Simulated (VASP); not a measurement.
# Ta (Immm) in VASP: further runs

Ta is run at these levels: PBEsol; tasks: single point.

Program: VASP 6.6.1. These are calculated values, not measurements. Logs are shortened: lines on timing, memory, paths and dates and some standing lists are left out, and cuts for length are marked.

**1. The cell of the first run**

The structure is orthorhombic, space group Immm (No. 71). Conventional cell: a = 2.788 Å, b = 3.160 Å, c = 3.280 Å, α = 90.00°, β = 90.00°, γ = 90.00°. Ta (site symmetry mmm) has 14 Ta at 2.67 to 3.28 Å within 3.5 Å.

**2. Single point, PBEsol (normal strain along x -0.0367, normal strain along z -0.1500)**

INCAR

```
ALGO = Fast
EDIFF = 1E-6
ENCUT = 520
GGA = PS
ISIF = 2
ISMEAR = 0
LASPH = T
LCHARG = T
LELF = T
LREAL = F
LVHAR = T
LWAVE = F
NBANDS = 12
NELM = 100
PREC = Accurate
SIGMA = 0.15
```

KPOINTS

```
k-points
0
Gamma
  20 20 20
```

POSCAR

```
Ta
1.0
   -1.5800322441      1.6402286350      1.3941943397
    1.5800322441     -1.6402286350      1.3941943397
    1.5800322441      1.6402286350     -1.3941943397
Ta
1
Direct
    0.0000000000      0.0000000000      0.0000000000
```

Potentials or basis: VASP PAW PBE potentials, release 64 (Ta_pv).

Started as:

```bash
$ cat potpaw_PBE.64/Ta_pv/POTCAR > POTCAR
$ mpirun -np 1 vasp_std > vasp.out
```

OUTCAR:

```text
EDIFF = 1E-6
   ENCUT = 520
   GGA = PS
   ISIF = 2
   ISMEAR = 0
   LASPH = T
   LREAL = F
   NELM = 100
   PREC = Accurate

 ion  position               nearest neighbor table
   1  0.000  0.000  0.000-

  LATTYP: Found a body centered orthorhombic cell.
 ALAT       =     2.7883886794
 B/A-ratio  =     1.1332941177
 C/A-ratio  =     1.1764705883

  Lattice vectors:

 A1 = (   1.5800322441,  -1.6402286350,   1.3941943397)
 A2 = (  -1.5800322441,  -1.6402286350,  -1.3941943397)
 A3 = (   1.5800322441,   1.6402286350,  -1.3941943397)

Analysis of symmetry for initial positions (statically):
=====================================================================
 Subroutine PRICEL returns:
 Original cell was already a primitive cell.

 Routine SETGRP: Setting up the symmetry group for a
 body centered orthorhombic supercell.

 Subroutine GETGRP returns: Found  8 space group operations
 (whereof  8 operations were pure point group operations)
 out of a pool of  8 trial point group operations.

The static configuration has the point symmetry D_2h.

Analysis of symmetry for dynamics (positions and initial velocities):
=====================================================================
 Subroutine PRICEL returns:
 Original cell was already a primitive cell.

 Routine SETGRP: Setting up the symmetry group for a
 body centered orthorhombic supercell.

 Subroutine GETGRP returns: Found  8 space group operations
 (whereof  8 operations were pure point group operations)
 out of a pool of  8 trial point group operations.

The dynamic configuration has the point symmetry D_2h.

 Subroutine INISYM returns: Found  8 space group operations
 (whereof  8 operations are pure point group operations),
 and found     1 'primitive' translations

----------------------------------------------------------------------------------------

                                     Primitive cell

  volume of cell :      14.4529

  direct lattice vectors                    reciprocal lattice vectors
    -1.580032244  1.640228635  1.394194340     0.000000000  0.304835551  0.358630060
     1.580032244 -1.640228635  1.394194340     0.316449238  0.000000000  0.358630060
     1.580032244  1.640228635 -1.394194340     0.316449238  0.304835551  0.000000000

  length of vectors
     2.670323899  2.670323899  2.670323899     0.470680607  0.478284058  0.439391436

  position of ions in fractional coordinates (direct lattice)
     0.000000000  0.000000000  0.000000000

  ion indices of the primitive-cell ions
   primitive index   ion index
                 1           1

----------------------------------------------------------------------------------------

 KPOINTS: k-points

Automatic generation of k-mesh.
 Grid dimensions read from file:
 generate k-points for:   20   20   20

 Generating k-lattice:

  Cartesian coordinates                     Fractional coordinates (reciprocal lattice)
     0.000000000  0.015241778  0.017931503     0.050000000  0.000000000  0.000000000
     0.015822462  0.000000000  0.017931503     0.000000000  0.050000000 -0.000000000
     0.015822462  0.015241778  0.000000000     0.000000000 -0.000000000  0.050000000

  Length of vectors
     0.023534030  0.023914203  0.021969572

  Shift w.r.t. Gamma in fractional coordinates (k-lattice)
     0.000000000  0.000000000  0.000000000

 Subroutine IBZKPT returns following result:
 ===========================================

 Found   1166 irreducible k-points:

 Following reciprocal coordinates:
            Coordinates               Weight
  0.000000  0.000000  0.000000      1.000000
  0.050000  0.000000 -0.000000      4.000000
  0.100000  0.000000  0.000000      4.000000
  0.150000  0.000000 -0.000000      4.000000
  0.200000  0.000000  0.000000      4.000000
  0.250000  0.000000 -0.000000      4.000000
[... 16 lines left out ...]
 -0.450000  0.050000  0.000000      8.000000
 -0.400000  0.050000 -0.000000      8.000000
 [... further k-points ...]
   k-points           NKPTS =   1166   k-points in BZ     NKDIM =   1166   number of bands    NBANDS=     12
   number of dos      NEDOS =    301   number of ions     NIONS =      1
   total plane-waves  NPLWV =   8000
   dimension x,y,z NGX =    20 NGY =   20 NGZ =   20
   dimension x,y,z NGXF=    40 NGYF=   40 NGZF=   40
   ions per type =               1
   NGX,Y,Z   is equivalent  to a cutoff of  12.45, 12.45, 12.45 a.u.
   NGXF,Y,Z  is equivalent  to a cutoff of  24.90, 24.90, 24.90 a.u.
 SYSTEM =  unknown system
   PREC   = accura    normal or accurate (medium, high low for compatibility)
   ISTART =      0    job   : 0-new  1-cont  2-samecut
   ICHARG =      2    charge: 1-file 2-atom 10-const
   ISPIN  =      1    spin polarized calculation?
   LNONCOLLINEAR =      F non collinear calculations
   LSORBIT =      F    spin-orbit coupling
   LASPH  =      T    aspherical Exc in radial PAW
   ENCUT  =  520.0 eV  38.22 Ry    6.18 a.u.   4.97  4.97  4.97*2*pi/ulx,y,z
   NELM   =    100;   NELMIN=  2; NELMDL= -5     # of ELM steps
   EDIFF  = 0.1E-05   stopping-criterion for ELM
   LREAL  =      F    real-space projection
   EDIFFG = 0.1E-04   stopping-criterion for IOM
   NSW    =      0    number of steps for IOM
   IBRION =     -1    ionic relax: 0-MD 1-quasi-New 2-CG
   NFREE  =      0    steps in history (QN), initial steepest desc. (CG)
   ISIF   =      2    stress and relaxation
   ISYM   =      2    0-nonsym 1-usesym 2-fastsym
   POTIM  = 0.5000    time-step for ionic-motion
   TEBEG  =    0.0;   TEEND  =   0.0 temperature during run
   PSTRESS=    0.0 pullay stress
   NELECT =      11.0000    total number of electrons
   NUPDOWN=      -1.0000    fix difference up-down
   EMIN   =  10.00;   EMAX   =-10.00  energy-range for DOS
   EFERMI =   0.00;   METHOD = LEGACY
   ISMEAR =     0;   SIGMA  =   0.15  broadening in eV -4-tet -1-fermi 0-gaus
   EFERMI_NEDOS =   21; number of points for ismear=-14 and -15
   IALGO  =     68    algorithm
   IMIX   =      4    mixing-type and parameters
     AMIX     =   0.40;   BMIX     =  1.00
     AMIX_MAG =   1.60;   BMIX_MAG =  1.00
  volume/ion in A,a.u.               =      14.45        97.53
  Fermi-wavevector in a.u.,A,eV,Ry     =   1.494702  2.824577 30.397225  2.234133
  Thomas-Fermi vector in A             =   2.606941
   LORBIT       =      0    0 simple, 1 ext, 2 COOP (PROOUT), +10 PAW based schemes
   GGA     = PS    functional components
   LHFCALC =     F    Hartree Fock is set to
   AEXX    =    0.0000 exact exchange contribution
   IVDW    =     0    specifies the selected vdW correction
   LEPSILON=     F    determine dielectric tensor
   LRPA    =     F    only Hartree local field effects (RPA)
 non-spin polarized calculation
 RMM-DIIS sequential band-by-band and
 Gauss-broadening in eV      SIGMA  =   0.15
  energy-cutoff  :      520.00
  volume of cell :       14.45
 maximum number of plane-waves:       403
   NGX =  9   NGY =  9   NGZ =  9

 number of electron      10.9999999 magnetization

 Free energy of the ion-electron system (eV)
  ---------------------------------------------------
  ext. energy  EPLUGINS =         0.00000000
  ---------------------------------------------------
  free energy    TOTEN  =       -11.91155709 eV

  energy without entropy =      -11.90179943  energy(sigma->0) =      -11.90667826

 E-fermi :   7.4601     XC(G=0): -13.8937

 val. band max:        7.4565855227   @ k =  -0.4000   0.4000   0.1000
 cond. band min:       7.4647965015   @ k =  -0.1000  -0.3500   0.1000
 fundamental gap:      0.0082109788
 Fermi energy:         7.4601186190

 k-point     1 :       0.0000    0.0000    0.0000
  band No.  band energies     occupation
      1     -24.9240      2.00000
      2     -24.9133      2.00000
      3     -24.7960      2.00000
      4      -1.4359      2.00000
      5       6.4616      2.00000
      6       8.7675      0.00000
      7       9.2700      0.00000
      8       9.9837      0.00000
      9      13.5632      0.00000
     10      22.2708      0.00000
     11      22.6258      0.00000
     12      22.9726      0.00000

 k-point     2 :       0.0500    0.0000   -0.0000
  band No.  band energies     occupation
      1     -24.9507      2.00000
      2     -24.9424      2.00000
      3     -24.8326      2.00000
      4      -1.2768      2.00000
      5       6.5143      2.00000
      6       8.6893      0.00000
      7       9.2275      0.00000
      8      10.0075      0.00000
      9      13.3881      0.00000
     10      22.6175      0.00000
     11      22.6278      0.00000
     12      23.2661      0.00000

 k-point     3 :       0.1000    0.0000    0.0000
  band No.  band energies     occupation
      1     -25.1189      2.00000
      2     -24.9956      2.00000
      3     -24.8757      2.00000
      4      -0.8197      2.00000
      5       6.6038      2.00000
      6       8.4020      0.00000
      7       9.1999      0.00000
      8      10.1635      0.00000
      9      12.9839      0.00000
     10      22.6252      0.00000
     11      23.4768      0.00000
     12      24.1096      0.00000

 k-point     4 :       0.1500    0.0000   -0.0000
  band No.  band energies     occupation
      1     -25.4076      2.00000
      2     -25.0774      2.00000
      3     -24.9061      2.00000
      4      -0.1272      2.00000
      5       6.5526      2.00000
      6       7.9239      0.00001
      7       9.4360      0.00000
      8      10.5338      0.00000
      9      12.5513      0.00000
     10      22.6242      0.00000
     11      24.3069      0.00000
     12      25.4162      0.00000

 k-point     5 :       0.2000    0.0000    0.0000
  band No.  band energies     occupation
      1     -25.7629      2.00000
      2     -25.1789      2.00000
      3     -24.9374      2.00000
      4       0.6848      2.00000
      5       6.2692      2.00000
      6       7.4413      1.14090
      7      10.0963      0.00000
      8      11.0939      0.00000
      9      12.2047      0.00000
     10      22.6220      0.00000
     11      24.2575      0.00000
     12      27.0904      0.00000
[... 228 lines left out ...]
      1     -27.2348      2.00000
      2     -25.6431      2.00000
      3     -25.0957      2.00000
      4       1.8500      2.00000
      5       4.5454      2.00000
      6      10.1163      0.00000
      7      11.5356      0.00000
      8      15.4479      0.00000
      9      17.0048      0.00000
     10      20.5924      0.00000
     11      22.4545      0.00000
     12      23.1529      0.00000

 k-point    22 :       0.5000    0.0500   -0.0000
  band No.  band energies     occupation
      1     -27.2236      2.00000
      2     -25.6462      2.00000
      3     -25.0898      2.00000
      4       1.8549      2.00000
      5       4.5630      2.00000
      6      10.2727      0.00000
      7      11.3743      0.00000
      8      15.1436      0.00000
      9      17.0838      0.00000
     10      20.6074      0.00000
     11      22.5158      0.00000
     12      23.3773      0.00000

 k-point    23 :      -0.4500    0.0500    0.0000
  band No.  band energies     occupation
      1     -27.1133      2.00000
      2     -25.6156      2.00000
      3     -25.0741      2.00000
      4       1.9440      2.00000
      5       4.7009      2.00000
      6       9.6007      0.00000
      7      11.4768      0.00000
      8      14.4255      0.00000
      9      16.2566      0.00000
     10      20.7470      0.00000
     11      22.6006      0.00000
     12      24.6901      0.00000

 k-point    24 :      -0.4000    0.0500   -0.0000
  band No.  band energies     occupation
      1     -26.9117      2.00000
      2     -25.5537      2.00000
      3     -25.0498      2.00000
      4       2.0596      2.00000
      5       4.9500      2.00000
      6       8.5515      0.00000
      7      11.6839      0.00000
      8      13.5135      0.00000
      9      14.9668      0.00000
     10      21.1481      0.00000
     11      22.6231      0.00000
     12      26.5869      0.00000

 [... further k-points ...]

------------------------ aborting loop because EDIFF is reached ----------------------------------------

  FORCE on cell =-STRESS in cart. coord.  units (eV):
  Direction    XX          YY          ZZ          XY          YZ          ZX
  --------------------------------------------------------------------------------------
  -------------------------------------------------------------------------------------
  Total        5.3009642      4.5792842      7.4611353      0.0000000      0.0000000      0.0000000
  in kB      587.6406172    507.6384748    827.1073009      0.0000000      0.0000000      0.0000000
  external PRESSURE =     640.7954643 kB  Pullay stress =       0.0000000 kB

 VOLUME and BASIS-vectors are now :
 -----------------------------------------------------------------------------
  energy-cutoff  :      520.00
  volume of cell :       14.45
      direct lattice vectors                 reciprocal lattice vectors
    -1.580032244  1.640228635  1.394194340     0.000000000  0.304835551  0.358630060
     1.580032244 -1.640228635  1.394194340     0.316449238  0.000000000  0.358630060
     1.580032244  1.640228635 -1.394194340     0.316449238  0.304835551  0.000000000

 POSITION                                       TOTAL-FORCE (eV/Angst)
 -----------------------------------------------------------------------------------
      0.00000      0.00000      0.00000        -0.000000     -0.000000     -0.000000
 -----------------------------------------------------------------------------------
    total drift:                                0.000000      0.000000      0.000000

  FREE ENERGIE OF THE ION-ELECTRON SYSTEM (eV)
  ---------------------------------------------------
  free  energy   TOTEN  =       -11.9115570899 eV

  energy  without entropy=      -11.9017994312  energy(sigma->0) =      -11.90667826
```

Wall time 2.2 min (1 thread of Intel Xeon Platinum 8559C (Emerald Rapids), shared host); peak memory 0.29 GiB.

What came out:

* Free energy: -11.9116 eV
* Pressure: 64.1 GPa
* Band gap on the k mesh: zero (an odd number of electrons rules out a gap without spin polarisation)

Caveat: the cell differs from its parent crystal (normal strain along x -0.0367, normal strain along z -0.1500); the stress differs along the axes, from 51 to 83 GPa; the PAW data sets were made with another functional, which shifts forces and pressure a little; spin-orbit coupling is left out, which moves the levels of the heavy elements.

**3. Single point, PBEsol (normal strain along x -0.0733, normal strain along z -0.1000)**

INCAR

```
SYSTEM = Ta
PREC = Accurate
ENCUT = 520
EDIFF = 1E-6
ISMEAR = 0
SIGMA = 0.15
LREAL = .FALSE.
LASPH = .TRUE.
NELM = 80
ALGO = Fast
ISIF = 2
LWAVE = .FALSE.
LCHARG = .FALSE.
GGA = PS
NBANDS = 12
```

KPOINTS

```
Automatic mesh
0
G
  20 20 20
  0 0 0
```

POSCAR

```
Ta
1.0
   -1.5199998761      1.6402286350      1.4762057715
    1.5199998761     -1.6402286350      1.4762057715
    1.5199998761      1.6402286350     -1.4762057715
Ta
1
Direct
    0.0000000000      0.0000000000      0.0000000000
```

Potentials or basis: VASP PAW PBE potentials, release 64 (Ta_pv).

Started as:

```bash
$ cat potpaw_PBE.64/Ta_pv/POTCAR > POTCAR
$ mpirun -np 1 vasp_std > vasp.out
```

Wall time 2 min (1 thread of Intel Xeon Platinum 8559C (Emerald Rapids), shared host); peak memory 0.3 GiB.

It converged, with:

- Free energy: -12.0732 eV
- Pressure: 54.8 GPa
- Band gap on the k mesh: zero (an odd number of electrons rules out a gap without spin polarisation)

Stress tensor (GPa, compression positive):
```
58.89  0.00  0.00
 0.00 43.43  0.00
 0.00  0.00 62.17
```

Levels at points of the mesh, in eV from the Fermi level:
```
           k point  band 2  band 3  band 4  band 5  band 6  band 7  band 8  band 9
(0.00, 0.00, 0.00)  -32.26  -32.24   -8.69    0.00    0.51    1.63    3.51    5.56
(0.50, 0.00, 0.00)  -32.90  -32.30   -5.43   -2.03    2.68    3.68    6.62    9.66
(0.00, 0.50, 0.00)  -33.04  -32.41   -5.51   -3.19    3.37    5.88    6.88   10.11
(0.50, 0.50, 0.00)  -32.84  -32.24   -5.41   -1.52    2.39    3.33    5.91    9.64
(0.50, 0.50, 0.50)  -33.67  -33.54   -5.43   -5.06    8.29    8.69    8.86    9.17
```

Caveat: the cell differs from its parent crystal (normal strain along x -0.0733, normal strain along z -0.1000); the stress differs along the axes, from 43 to 62 GPa; the PAW data sets were made with another functional, which shifts forces and pressure a little; spin-orbit coupling is left out, which moves the levels of the heavy elements.
